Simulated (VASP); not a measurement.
A run of VASP 6.6.1 is set up as follows.

File INCAR:

```
SYSTEM = MoS2
ALGO = Normal ; DIPOL = 0.5 0.5 0.500
EDIFF = 1E-7 ; ENCUT = 520
GGA = PE ; IDIPOL = 3
ISIF = 2 ; ISMEAR = 0
ISPIN = 2 ; IVDW = 12
LASPH = .TRUE. ; LCHARG = .FALSE.
LDIPOL = .TRUE. ; LMAXMIX = 4
LORBIT = 11 ; LREAL = .FALSE.
LWAVE = .FALSE. ; MAGMOM = 0 0 1
NBANDS = 24 ; NELM = 150
PREC = Accurate ; SIGMA = 0.05
```

Contents of KPOINTS:

```
k-points
0
G
  12 12 1
  0 0 0
```

Contents of POSCAR:

```
MoS2
1.0
    3.1546236326     -0.0000000029      0.0000000000
   -1.5773118138      2.7319842066      0.0000000000
    0.0000000000      0.0000000000     23.1030829808
S Mo
2 1
Direct
    0.6666666667      0.3333333333      0.4321369128
    0.6666666667      0.3333333333      0.5678556551
    0.3333333333      0.6666666667      0.4999954661
```

Potentials or basis: VASP PAW PBE potentials, release 64 (S, Mo_sv).

Launch:

```console
$ cat potpaw_PBE.64/S/POTCAR potpaw_PBE.64/Mo_sv/POTCAR > POTCAR
$ mpirun -np 1 vasp_std > vasp.out
```

Question: Estimate the net moment.

Answer: 0.00 μB per cell.

Question: Estimate the dispersion energy per atom.

Answer: -0.319 eV.

Question: Predict the band gap on the k mesh.

Answer: 1.78 eV.

Forces on the atoms (eV/Å):
```
S    0.000  0.000  0.022
S    0.000  0.000 -0.022
Mo   0.000  0.000  0.000
```

Time and hardware: the PBE+D3(BJ) single point behind this (3 atoms in its input) needed 3.1 min of wall time on one MPI rank of AMD EPYC 9R45 (Zen 5). The host was shared with other jobs.
